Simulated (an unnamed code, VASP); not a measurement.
**Mg2BeS3 in VASP and in the unnamed code**

INCAR

```
SYSTEM = Mg2BeS3
ALGO = Normal
EDIFF = 1E-7
EDIFFG = -0.01
ENCUT = 600
GGA = PE
GGA_COMPAT = .FALSE.
IBRION = 2
ISIF = 3
ISMEAR = 0
LASPH = .TRUE.
LCHARG = .FALSE.
LREAL = .FALSE.
LWAVE = .FALSE.
NELM = 120
NELMIN = 4
NSW = 100
PREC = Accurate
SIGMA = 0.02
```

KPOINTS

```
k-points
0
G
  12 12 4
  0 0 0
```

POSCAR

```
Mg2BeS3
1.0
    3.5474265304      0.0000000000      0.0000000000
   -1.7737132652      3.0721614934      0.0000000000
    0.0000000000      0.0000000000      8.8145700293
Mg Be S
2 1 3
Direct
    0.3333333333      0.6666666667      0.6748964273
    0.6666666667      0.3333333333      0.3251035727
    0.0000000000      0.0000000000      0.0000000000
    0.3333333333      0.6666666667      0.1439687352
    0.6666666667      0.3333333333      0.8560312648
    0.0000000000      0.0000000000      0.5000000000
```

Input for the unnamed code:

```yaml
crystal:
  lattice:
    - [3.5474265304, 0.0, 0.0]
    - [-1.7737132652, 3.0721614934, 0.0]
    - [0.0, 0.0, 8.8145700293]
  atoms:
    - { symbol: Mg, position: [0.3333333333, 0.6666666667, 0.6748964273] }
    - { symbol: Mg, position: [0.6666666667, 0.3333333333, 0.3251035727] }
    - { symbol: Be, position: [0.0, 0.0, 0.0] }
    - { symbol: S, position: [0.3333333333, 0.6666666667, 0.1439687352] }
    - { symbol: S, position: [0.6666666667, 0.3333333333, 0.8560312648] }
    - { symbol: S, position: [0.0, 0.0, 0.5] }
basis:
  ecutwfc: 420
kpoints:
  mp_grid: { grid: [12, 12, 4] }
hamiltonian:
  xc: pbe
scf:
  occupations: { method: gaussian, width: 0.02 }
output:
  forces: true
  stress: true
  eigenvalues: true
relax:
  adjacent_minimum: "off"
  f_tol: 0.01
  max_steps: 80
  cell: { stress_tol: 0.05 }
```

Change from the starting cell: species swapped into the InSn2Te3 type (P-3m1, No. 164).

Alike in both runs: task relaxation of cell and atoms; functional PBE; k mesh 12 × 12 × 4; occupations gaussian, width 0.02 eV; no spin polarisation.

|  | VASP | unnamed code |
| --- | --- | --- |
| version | VASP 6.6.1 | unnamed code |
| potentials or method | VASP PAW PBE potentials, release 64 (Mg, Be, S) | scalar-relativistic, plane waves, PAW |
| plane-wave cutoff (eV) | 600 | 420 |
| valence electrons in the cell | 24 | 40 |

|  | VASP | unnamed code | unnamed code less VASP |
| --- | --- | --- | --- |
| gap on the k mesh at the Fermi level, each at its own relaxed structure (eV) | 2.16 | 2.16 | +0.004 |
| relaxed volume (Å³/atom) | 15.94 | 15.99 | +0.051 |
| relaxed length of the cell vector where the two differ most in proportion (Å) | 3.544 | 3.549 | +0.0048 |

VASP's potentials hold 24 valence electrons a cell and the unnamed code's 40, so a difference there can come from the potentials and not from the codes.

Time and hardware:

- unnamed code: 35 s of wall time on 1 thread of an Arm Neoverse V1, started by `dft run input.yaml --threads 1 --pin off --max-ram 2560MiB --backend cpu --events-out ev --progress --plain --runs-dir out`.

Each run was timed once on a shared host, so it is rough. The unnamed code's time covers its whole relaxation, of 4 steps. The unnamed code was a development build. These times show the scale of the cost.
